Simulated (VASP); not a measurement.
Wanted: the native input for a VASP 6.6.1 run.

| Property | Result |
| --- | --- |
| Task | relaxation of cell and atoms |
| Functional | PBE |
| Potentials or basis | VASP PAW PBE potentials, release 64 (Zn) |
| Cutoff | 600 eV |
| k mesh | 6 × 6 × 4 |
| Occupations | gaussian, width 0.1 eV |
| Spin | no spin polarisation |
| Dipole correction | no |
| Further INCAR settings | ALGO = Fast; EDIFF = 1e-06; IBRION = 2; EDIFFG = -0.0325; NSW = 90; ISIF = 3 |

The structure of Zn lies in POSCAR:

```
Zn
1.0
    5.5029727302      0.0000000000      0.0000000000
   -2.7514863651      4.7657141807      0.0000000000
    0.0000000000      0.0000000000      4.3944631190
Zn
6
Direct
    0.6646885032      0.8323442516      0.2500000000
    0.1676557484      0.3353114968      0.2500000000
    0.8323442516      0.1676557484      0.7500000000
    0.3353114968      0.1676557484      0.7500000000
    0.8323442516      0.6646885032      0.7500000000
    0.1676557484      0.8323442516      0.2500000000
```

This cell differs from its parent crystal: atoms taken out.

One way to write it, as run:

INCAR

```
SYSTEM = Zn
ALGO = Fast ; EDIFF = 1E-6
EDIFFG = -0.0325 ; ENCUT = 600
GGA = PE ; IBRION = 2
ISIF = 3 ; ISMEAR = 0
LASPH = .TRUE. ; LCHARG = .FALSE.
LREAL = .FALSE. ; LWAVE = .FALSE.
NELM = 100 ; NSW = 90
PREC = Accurate ; SIGMA = 0.1
```

KPOINTS

```
k-points
0
G
  6 6 4
  0 0 0
```

Potentials or basis: VASP PAW PBE potentials, release 64 (Zn).

Run with:

```bash
$ cat potpaw_PBE.64/Zn/POTCAR > POTCAR
$ mpirun -np 1 vasp_std > vasp.out
```

Results of the run:

```yaml
Relaxed_volume: 17.50 Å³/atom
Relaxed_cell: a = 5.409 Å, b = 5.409 Å, c = 4.144 Å, α = 90.00°, β = 90.00°, γ = 120.00°
Space_group_after_relaxing_to_0.1_Å: P6_3/mmc (No. 194)
Energy_gained_by_relaxing: 37.0 meV/atom
Ionic_steps: 10
Pressure_after_relaxing: 0.2 GPa
Largest_force_after_relaxing: 0.012 eV/Å
Band_gap_on_the_k_mesh: zero (bands 36 and 37 overlap by 3.27 eV)
```

Caveat: the cell differs from its parent crystal (atoms taken out).

It took 27 min on 1 thread of Intel Xeon 8259CL, with other jobs on the host, peak memory 0.33 GiB.
